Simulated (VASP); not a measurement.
# Cr in VASP: a series of runs

Cr is run at these levels: LDA; tasks: single point.

Everything below comes from runs of VASP 6.6.1. Logs are shortened: lines on timing, memory, paths and dates and some standing lists are left out, and cuts for length are marked.

## (1) The cell of the first run

The typed cell holds 2 atoms: a = 2.672 Å, b = 2.672 Å, c = 4.101 Å, α = 97.13°, β = 97.13°, γ = 128.24°.

## (2) Single point, LDA, collinear spin, antiferromagnetic start (11.03 Å³/atom)

Contents of INCAR:

```
ALGO = Normal ; EDIFF = 1E-6
ENCUT = 520 ; GGA = CA
ISIF = 2 ; ISMEAR = -1
ISPIN = 2 ; LASPH = T
LCHARG = T ; LELF = T
LMAXMIX = 4 ; LORBIT = 11
LREAL = F ; LVHAR = T
LWAVE = F ; MAGMOM = 1.5 -1.5
NBANDS = 23 ; NELM = 150
PREC = Accurate ; SIGMA = 0.05
```

Contents of KPOINTS:

```
k-points
0
Gamma
  17 17 9
```

Contents of POSCAR:

```
Cr
1.0
   -1.7000127722      1.6999432357      1.1663728905
    1.6999432357     -1.7000127722      1.1663728905
    2.7804285928      2.7804285928     -1.1665002467
Cr
2
Direct
    0.9999881537      0.0000118463      1.0000000000
    0.7500118463      0.2499881537      0.5000000000
```

Potentials or basis: VASP PAW LDA potentials, release 64 (Cr_pv).

The run is started by

```console
> cat potpaw_LDA.64/Cr_pv/POTCAR > POTCAR
> mpirun -np 1 vasp_std > vasp.out
```

OUTCAR:

```text
EDIFF = 1E-6
   ENCUT = 520
   GGA = CA
   ISIF = 2
   ISMEAR = -1
   ISPIN = 2
   LASPH = T
   LORBIT = 11
   LREAL = F
   NELM = 150
   PREC = Accurate

 ion  position               nearest neighbor table
   1  1.000  0.000  0.000-   2 2.38   2 2.38   2 2.38   2 2.38   2 2.89   2 2.89   2 2.89   2 2.89

   2  0.750  0.250  0.500-   1 2.38   1 2.38   1 2.38   1 2.38   1 2.89   1 2.89   1 2.89   1 2.89

  Warning from LATTYP: Got some problem with cell dimensions!
  Tried to take original basis but could not verify dimensions!
  LATTYP: Found a base centered monoclinic cell.
 ALAT       =     2.3327457831
 B/A-ratio  =     2.0612035537
 C/A-ratio  =     1.7581562968
 COS(beta)  =    -0.2843173543

  Lattice vectors:

 A1 = (   1.7000127722,  -1.6999432357,  -1.1663728905)
 A2 = (  -1.6999432357,   1.7000127722,  -1.1663728905)
 A3 = (   2.7803590563,   2.7803590563,   1.1662455343)

Analysis of symmetry for initial positions (statically):
=====================================================================
 Subroutine PRICEL returns:
 Original cell was already a primitive cell.

 Routine SETGRP: Setting up the symmetry group for a
 base centered monoclinic supercell.

 Subroutine GETGRP returns: Found  4 space group operations
 (whereof  2 operations were pure point group operations)
 out of a pool of  4 trial point group operations.

The static configuration has the point symmetry C_2 .
 The point group associated with its full space group is C_2h.

Analysis of symmetry for dynamics (positions and initial velocities):
=====================================================================
 Subroutine PRICEL returns:
 Original cell was already a primitive cell.

 Routine SETGRP: Setting up the symmetry group for a
 base centered monoclinic supercell.

 Subroutine GETGRP returns: Found  4 space group operations
 (whereof  2 operations were pure point group operations)
 out of a pool of  4 trial point group operations.

The dynamic configuration has the point symmetry C_2 .
 The point group associated with its full space group is C_2h.

Analysis of structural, dynamic, and magnetic symmetry:
=====================================================================
 Subroutine PRICEL returns:
 Original cell was already a primitive cell.

 Routine SETGRP: Setting up the symmetry group for a
 base centered monoclinic supercell.

 Subroutine GETGRP returns: Found  4 space group operations
 (whereof  2 operations were pure point group operations)
 out of a pool of  4 trial point group operations.

The overall configuration has the point symmetry C_2 .
 The point group associated with its full space group is C_2h.

 Subroutine INISYM returns: Found  4 space group operations
 (whereof  2 operations are pure point group operations),
 and found     1 'primitive' translations

----------------------------------------------------------------------------------------

                                     Primitive cell

  volume of cell :      22.0520

  direct lattice vectors                    reciprocal lattice vectors
    -1.700012772  1.699943236  1.166372890    -0.057135589  0.236985864  0.428684735
     1.699943236 -1.700012772  1.166372890     0.236985864 -0.057135589  0.428684735
     2.780428593  2.780428593 -1.166500247     0.179830640  0.179830640  0.000010721

  length of vectors
     2.672129516  2.672129516  4.101498402     0.493150461  0.493150461  0.254318930

  position of ions in fractional coordinates (direct lattice)
     0.999988154  0.000011846  0.000000000
     0.750011846  0.249988154  0.500000000

  ion indices of the primitive-cell ions
   primitive index   ion index
                 1           1
                 2           2

----------------------------------------------------------------------------------------

 KPOINTS: k-points

Automatic generation of k-mesh.
 Grid dimensions read from file:
 generate k-points for:   17   17    9

 Generating k-lattice:

  Cartesian coordinates                     Fractional coordinates (reciprocal lattice)
    -0.003360917  0.013940345  0.025216749     0.058823529  0.000000000  0.000000000
     0.013940345 -0.003360917  0.025216749     0.000000000  0.058823529  0.000000000
     0.019981182  0.019981182  0.000001191    -0.000000000 -0.000000000  0.111111111

  Length of vectors
     0.029008851  0.029008851  0.028257659

  Shift w.r.t. Gamma in fractional coordinates (k-lattice)
     0.000000000  0.000000000  0.000000000

 Subroutine IBZKPT returns following result:
 ===========================================

 Found    693 irreducible k-points:

 Following reciprocal coordinates:
            Coordinates               Weight
  0.000000  0.000000  0.000000      1.000000
  0.058824 -0.000000  0.000000      4.000000
  0.117647 -0.000000  0.000000      4.000000
  0.176471 -0.000000  0.000000      4.000000
  0.235294 -0.000000  0.000000      4.000000
  0.294118 -0.000000  0.000000      4.000000
[... 16 lines left out ...]
 -0.176471  0.058824 -0.000000      4.000000
 -0.117647  0.058824  0.000000      4.000000
 [... further k-points ...]
   k-points           NKPTS =    693   k-points in BZ     NKDIM =    693   number of bands    NBANDS=     23
   number of dos      NEDOS =    301   number of ions     NIONS =      2
   total plane-waves  NPLWV =  12800
   dimension x,y,z NGX =    20 NGY =   20 NGZ =   32
   dimension x,y,z NGXF=    40 NGYF=   40 NGZF=   64
   ions per type =               2
   NGX,Y,Z   is equivalent  to a cutoff of  12.44, 12.44, 12.97 a.u.
   NGXF,Y,Z  is equivalent  to a cutoff of  24.89, 24.89, 25.94 a.u.
 SYSTEM =  unknown system
   PREC   = accura    normal or accurate (medium, high low for compatibility)
   ISTART =      0    job   : 0-new  1-cont  2-samecut
   ICHARG =      2    charge: 1-file 2-atom 10-const
   ISPIN  =      2    spin polarized calculation?
   LNONCOLLINEAR =      F non collinear calculations
   LSORBIT =      F    spin-orbit coupling
   LASPH  =      T    aspherical Exc in radial PAW
   ENCUT  =  520.0 eV  38.22 Ry    6.18 a.u.   4.97  4.97  7.63*2*pi/ulx,y,z
   NELM   =    150;   NELMIN=  2; NELMDL= -5     # of ELM steps
   EDIFF  = 0.1E-05   stopping-criterion for ELM
   LREAL  =      F    real-space projection
   EDIFFG = 0.1E-04   stopping-criterion for IOM
   NSW    =      0    number of steps for IOM
   IBRION =     -1    ionic relax: 0-MD 1-quasi-New 2-CG
   NFREE  =      0    steps in history (QN), initial steepest desc. (CG)
   ISIF   =      2    stress and relaxation
   ISYM   =      2    0-nonsym 1-usesym 2-fastsym
   POTIM  = 0.5000    time-step for ionic-motion
   TEBEG  =    0.0;   TEEND  =   0.0 temperature during run
   PSTRESS=    0.0 pullay stress
   NELECT =      24.0000    total number of electrons
   NUPDOWN=      -1.0000    fix difference up-down
   EMIN   =  10.00;   EMAX   =-10.00  energy-range for DOS
   EFERMI =   0.00;   METHOD = LEGACY
   ISMEAR =    -1;   SIGMA  =   0.05  broadening in eV -4-tet -1-fermi 0-gaus
   EFERMI_NEDOS =   21; number of points for ismear=-14 and -15
   IALGO  =     38    algorithm
   IMIX   =      4    mixing-type and parameters
     AMIX     =   0.40;   BMIX     =  1.00
     AMIX_MAG =   1.60;   BMIX_MAG =  1.00
  volume/ion in A,a.u.               =      11.03        74.41
  Fermi-wavevector in a.u.,A,eV,Ry     =   1.683951  3.182207 38.581939  2.835693
  Thomas-Fermi vector in A             =   2.767061
   LORBIT       =     11    0 simple, 1 ext, 2 COOP (PROOUT), +10 PAW based schemes
   GGA     = CA    functional components
   LHFCALC =     F    Hartree Fock is set to
   AEXX    =    0.0000 exact exchange contribution
   IVDW    =     0    specifies the selected vdW correction
   LEPSILON=     F    determine dielectric tensor
   LRPA    =     F    only Hartree local field effects (RPA)
 spin polarized calculation
  energy-cutoff  :      520.00
  volume of cell :       22.05
 maximum number of plane-waves:       614
   NGX =  9   NGY =  9   NGZ = 15

 number of electron      24.0000000 magnetization      -0.0000000

 number of electron      24.0000000 magnetization       0.0000000

 Free energy of the ion-electron system (eV)
  ---------------------------------------------------
  ext. energy  EPLUGINS =         0.00000000
  ---------------------------------------------------
  free energy    TOTEN  =       -20.86951711 eV

  energy without entropy =      -20.85607245  energy(sigma->0) =      -20.86279478

 E-fermi :  11.3182     XC(G=0): -14.2537

 val. band max:       11.3181722109   @ k =  -0.1176  -0.1765   0.2222
 cond. band min:      11.3250167648   @ k =  -0.1176  -0.0000   0.4444
 fundamental gap:      0.0068445539
 Fermi energy:        11.3182176851

 spin component 1

 k-point     1 :       0.0000    0.0000    0.0000
  band No.  band energies     occupation
      1     -31.8648      1.00000
      2     -31.1356      1.00000
      3     -30.8117      1.00000
      4     -30.6749      1.00000
      5     -30.6693      1.00000
      6     -30.6069      1.00000
[... 15 lines left out ...]
     22      28.0976      0.00000
     23      32.9963      0.00000
[... 575 lines left out ...]
      1     -31.8277      1.00000
      2     -31.1661      1.00000
      3     -30.8613      1.00000
      4     -30.7282      1.00000
      5     -30.7092      1.00000
      6     -30.6131      1.00000
[... 15 lines left out ...]
     22      27.3843      0.00000
     23      32.5814      0.00000

 [... further k-points ...]

 spin component 2

 k-point     1 :       0.0000    0.0000    0.0000
  band No.  band energies     occupation
      1     -31.8648      1.00000
      2     -31.1356      1.00000
      3     -30.8117      1.00000
      4     -30.6749      1.00000
      5     -30.6693      1.00000
      6     -30.6069      1.00000
[... 15 lines left out ...]
     22      28.0976      0.00000
     23      32.9963      0.00000
[... 575 lines left out ...]
      1     -31.8277      1.00000
      2     -31.1661      1.00000
      3     -30.8613      1.00000
      4     -30.7282      1.00000
      5     -30.7092      1.00000
      6     -30.6131      1.00000
[... 15 lines left out ...]
     22      27.3843      0.00000
     23      32.5814      0.00000

 [... further k-points ...]

------------------------ aborting loop because EDIFF is reached ----------------------------------------

  FORCE on cell =-STRESS in cart. coord.  units (eV):
  Direction    XX          YY          ZZ          XY          YZ          ZX
  --------------------------------------------------------------------------------------
  -------------------------------------------------------------------------------------
  Total       -0.0014277     -0.0014277      0.0245255      0.0139382      0.0012405      0.0012405
  in kB       -0.1037284     -0.1037284      1.7818950      1.0126740      0.0901308      0.0901304
  external PRESSURE =       0.5248127 kB  Pullay stress =       0.0000000 kB

 VOLUME and BASIS-vectors are now :
 -----------------------------------------------------------------------------
  energy-cutoff  :      520.00
  volume of cell :       22.05
      direct lattice vectors                 reciprocal lattice vectors
    -1.700012772  1.699943236  1.166372890    -0.057135589  0.236985864  0.428684735
     1.699943236 -1.700012772  1.166372890     0.236985864 -0.057135589  0.428684735
     2.780428593  2.780428593 -1.166500247     0.179830640  0.179830640  0.000010721

 POSITION                                       TOTAL-FORCE (eV/Angst)
 -----------------------------------------------------------------------------------
     -1.69997      1.69990      1.16637         0.001374     -0.001374      0.000000
      0.54015      2.24021      0.58312        -0.001374      0.001374     -0.000000
 -----------------------------------------------------------------------------------
    total drift:                               -0.000000      0.000000     -0.000000

  FREE ENERGIE OF THE ION-ELECTRON SYSTEM (eV)
  ---------------------------------------------------
  free  energy   TOTEN  =       -20.8695171131 eV

  energy  without entropy=      -20.8560724455  energy(sigma->0) =      -20.86279478

 total charge

# of ion       s       p       d       tot
------------------------------------------
    1        0.447   6.419   4.338  11.205
    2        0.447   6.419   4.338  11.205
--------------------------------------------------
tot          0.895  12.837   8.677  22.409

 magnetization (x)

# of ion       s       p       d       tot
------------------------------------------
    1        0.000  -0.000   0.000   0.000
    2       -0.000   0.000  -0.000  -0.000
--------------------------------------------------
tot          0.000   0.000   0.000   0.000
```

Wall time 11 min (1 thread of Oxide Virtual Turin-like, shared host); peak memory 0.48 GiB.

Results:

```
Free energy                                           : -20.8695 eV
Pressure                                              : 0.1 GPa
Band gap on the k mesh                                : zero (filled and empty bands overlap)
Net moment                                            : 0.00 μB per cell
Valence electrons inside the program's atomic spheres : Cr 11.21
```

Stress tensor (GPa, compression positive):
```
-0.01  0.10  0.01
 0.10 -0.01  0.01
 0.01  0.01  0.18
```

Caveat: an empty level that is flat over the whole mesh can mark a ghost state of the potentials, or a narrow d or f band; the moments typed at the start vanished in this run.

## (3) Single point, LDA (11.03 Å³/atom)

Contents of INCAR:

```
SYSTEM = Cr
PREC     = Accurate       ! precision mode
ENCUT    = 520            ! plane-wave cutoff, eV
EDIFF    = 1E-6           ! SCF threshold, eV
ISMEAR   = -1             ! smearing method
SIGMA    = 0.1            ! smearing width, eV
LREAL    = .False.        ! projectors in reciprocal space
LASPH    = .True.         ! aspherical terms in the spheres
NELM     = 100            ! most SCF steps
ALGO     = Normal         ! electronic algorithm
ISIF     = 2              ! what is computed and relaxed
LWAVE    = .False.        ! write WAVECAR
LCHARG   = .False.        ! write CHGCAR
NBANDS   = 19             ! bands
```

Contents of KPOINTS:

```
Automatic mesh
0
Gamma
  17 17 15
  0 0 0
```

Contents of POSCAR:

```
Cr
1.0
   -2.7820957227      2.7826519123      1.1655919913
    2.7826519123     -2.7820957227      1.1655919913
    1.7004129546      1.7004129546     -1.1645733290
Cr
2
Direct
    0.0000206302      0.9999793698      1.0000000000
    0.7499793698      0.2500206302      0.5000000000
```

Potentials or basis: VASP PAW LDA potentials, release 64 (Cr_pv).

The run is started by

```console
> cat potpaw_LDA.64/Cr_pv/POTCAR > POTCAR
> mpirun -np 1 vasp_std > vasp.out
```

OUTCAR:

```text
SYSTEM = Cr
   PREC = Accurate
   ENCUT = 520
   EDIFF = 1E-6
   ISMEAR = -1
   LREAL = .False.
   LASPH = .True.
   NELM = 100
   ISIF = 2

 ion  position               nearest neighbor table
   1  0.000  1.000  0.000-   2 2.38   2 2.38   2 2.38   2 2.38   2 2.89   2 2.89   2 2.89   2 2.89

   2  0.750  0.250  0.500-   1 2.38   1 2.38   1 2.38   1 2.38   1 2.89   1 2.89   1 2.89   1 2.89

  LATTYP: Found a base centered monoclinic cell.
 ALAT       =     2.3311841153
 B/A-ratio  =     3.3758558687
 C/A-ratio  =     1.1461549026
 COS(beta)  =    -0.4355562323

  Lattice vectors:
[... 718 lines left out ...]

  FORCE on cell =-STRESS in cart. coord.  units (eV):
  Direction    XX          YY          ZZ          XY          YZ          ZX
  --------------------------------------------------------------------------------------
  -------------------------------------------------------------------------------------
  Total        0.0036266      0.0036266      0.0426767     -0.0174937     -0.0054141     -0.0054141
  in kB        0.2633705      0.2633705      3.0992288     -1.2704149     -0.3931807     -0.3931800
  external PRESSURE =       1.2086566 kB  Pullay stress =       0.0000000 kB

 VOLUME and BASIS-vectors are now :
 -----------------------------------------------------------------------------
  energy-cutoff  :      520.00
  volume of cell :       22.06
      direct lattice vectors                 reciprocal lattice vectors
    -2.782095723  2.782651912  1.165591991     0.057019286  0.236721955  0.428896488
     2.782651912 -2.782095723  1.165591991     0.236721955  0.057019286  0.428896488
     1.700412955  1.700412955 -1.164573329     0.293998179  0.293998179 -0.000140288

 POSITION                                       TOTAL-FORCE (eV/Angst)
 -----------------------------------------------------------------------------------
      2.78254     -2.78198      1.16559         0.000530     -0.000530      0.000000
     -0.54059      2.24156      0.58331        -0.000530      0.000530     -0.000000
 -----------------------------------------------------------------------------------
    total drift:                               -0.000000     -0.000000      0.000000

  FREE ENERGIE OF THE ION-ELECTRON SYSTEM (eV)
  ---------------------------------------------------
  free  energy   TOTEN  =       -20.8904573122 eV

  energy  without entropy=      -20.8332314318  energy(sigma->0) =      -20.86184437
```

OSZICAR:

```text
N       E                     dE             d eps       ncg     rms          rms(c)
DAV:   1     0.240043424794E+03    0.24004E+03   -0.13764E+04 43784   0.157E+03
DAV:   2    -0.154265121270E+02   -0.25547E+03   -0.24975E+03 44178   0.442E+02
DAV:   3    -0.238408290060E+02   -0.84143E+01   -0.82884E+01 47701   0.960E+01
DAV:   4    -0.239738051445E+02   -0.13298E+00   -0.13265E+00 58306   0.111E+01
DAV:   5    -0.239760963704E+02   -0.22912E-02   -0.22869E-02 47715   0.136E+00    0.162E+01
DAV:   6    -0.209522567005E+02    0.30238E+01   -0.14287E+01 44739   0.427E+01    0.188E+00
DAV:   7    -0.209172766016E+02    0.34980E-01   -0.25653E-01 46069   0.474E+00    0.107E+00
DAV:   8    -0.208905706627E+02    0.26706E-01   -0.17987E-02 58418   0.173E+00    0.159E-01
DAV:   9    -0.208905244737E+02    0.46189E-04   -0.28747E-03 46789   0.489E-01    0.757E-02
DAV:  10    -0.208904578286E+02    0.66645E-04   -0.22370E-04 48074   0.152E-01    0.238E-02
DAV:  11    -0.208904572299E+02    0.59871E-06   -0.29250E-05 53119   0.493E-02    0.641E-03
DAV:  12    -0.208904573122E+02   -0.82339E-07   -0.74614E-07 29009   0.108E-02
   1 F= -.20890457E+02 E0= -.20861844E+02  d E =-.572259E-01
```

stdout:

```text
POSCAR found type information on POSCAR Cr
 POSCAR found :  1 types and       2 ions
 scaLAPACK will be used
 LDA part: xc-table for (Slater(with rela. corr.)+CA(PZ))
 , standard interpolation
 POSCAR, INCAR and KPOINTS ok, starting setup
 FFT: planning ... GRIDC
 FFT: planning ... GRID_SOFT
 FFT: planning ... GRID
 WAVECAR not read
 entering main loop
```

It took 9.2 min on 1 thread of Oxide Virtual Turin-like, shared host; peak memory 0.44 GiB.

What came out:

- Free energy: -20.8905 eV
- Pressure: 0.1 GPa
- Band gap on the k mesh: zero (bands 12 and 13 overlap by 1.09 eV)

Caveat: the run has no spin polarisation.

## (4) Single point, LDA (11.47 Å³/atom)

This run uses another cell than the first one, of 11.47 Å³/atom.

Contents of INCAR:

```
PREC     = Accurate       # precision mode
ENCUT    = 520            # plane-wave cutoff, eV
EDIFF    = 1E-6           # SCF threshold, eV
ISMEAR   = -1             # smearing method
SIGMA    = 0.1            # smearing width, eV
LREAL    = F              # projectors in reciprocal space
LASPH    = T              # aspherical terms in the spheres
NELM     = 100            # most SCF steps
ALGO     = Normal         # electronic algorithm
ISIF     = 2              # what is computed and relaxed
LWAVE    = F              # write WAVECAR
LCHARG   = F              # write CHGCAR
NBANDS   = 19             # bands
```

Contents of KPOINTS:

```
Automatic mesh
0
Gamma
  17 17 15
```

Contents of POSCAR:

```
Cr
1.0
   -2.8187064438      2.8192699525      1.1809304870
    2.8192699525     -2.8187064438      1.1809304870
    1.7227893753      1.7227893753     -1.1798984197
Cr
2
Direct
    0.0000206302      0.9999793698      1.0000000000
    0.7499793698      0.2500206302      0.5000000000
```

The run is started by

```console
> cat potpaw_LDA.64/Cr_pv/POTCAR > POTCAR
> mpirun -np 1 vasp_std > vasp.out
```

It took 7.9 min on 1 thread of Oxide Virtual Turin-like, shared host; peak memory 0.44 GiB.

Results (log left out):

| Property | Result |
| --- | --- |
| Free energy | -20.8621 eV |
| Pressure | -10.2 GPa |
| Band gap on the k mesh | zero (bands 12 and 13 overlap by 0.97 eV) |

Stress tensor (GPa, compression positive):
```
-10.36   0.12  -0.04
  0.12 -10.36  -0.04
 -0.04  -0.04  -9.98
```

Levels at points of the mesh, in eV from the Fermi level:
```tsv
k point	band 8	band 9	band 10	band 11	band 12	band 13	band 14	band 15	band 16	band 17
(0.00, 0.00, 0.00)	-4.22	-1.81	-1.59	-0.81	0.41	0.76	0.77	1.56	1.59	1.59
```

Caveat: the cell stands under tension; the run has no spin polarisation.
